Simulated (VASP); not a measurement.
Input of a VASP 6.6.1 run:

Contents of INCAR:

```
PREC = Accurate
ENCUT = 400
EDIFF = 1E-6
ISMEAR = 0
SIGMA = 0.02
LREAL = False
LASPH = True
NELM = 120
ALGO = Normal
ISIF = 2
LWAVE = False
LCHARG = True
LDIPOL = True
IDIPOL = 3
DIPOL = 0.5 0.5 0.500
GGA = PE
IVDW = 12
LELF = True
LVHAR = True
LVACPOTAV = True
NBANDS = 18
GGA_COMPAT = False
NELMDL = -8
```

KPOINTS

```
regular mesh
0
Gamma
  9 9 1
```

Contents of POSCAR:

```
PtSe2
1.0
    3.7070000000      0.0000000000      0.0000000000
   -1.8535000000      3.2103561718      0.0000000000
    0.0000000000      0.0000000000     31.1212903780
Se Pt
2 1
Direct
    0.6666666667      0.3333333333      0.4567016668
    0.3333333333      0.6666666667      0.5432983332
    0.0000000000      0.0000000000      0.5000000000
```

Potentials or basis: VASP PAW PBE potentials, release 64 (Se, Pt).

Command:

```bash
$ cat potpaw_PBE.64/Se/POTCAR potpaw_PBE.64/Pt/POTCAR > POTCAR
$ mpirun -np 1 vasp_std > vasp.out
```

Problem. Predict the largest force.

Solution. 0.264 eV/Å.

Problem. What does it give for the ionisation potential of the upper face?

Solution. 5.61 eV.

Forces in eV/Å, atoms in the order of the input:
```
Se   0.000  0.000  0.264
Se   0.000  0.000 -0.264
Pt   0.000  0.000  0.000
```

Run time: the PBE+D3(BJ) single point behind this (3 atoms in its input) took 3.8 min of wall time on one MPI rank of Intel Xeon 8481C. The host was shared, so the time is rough.
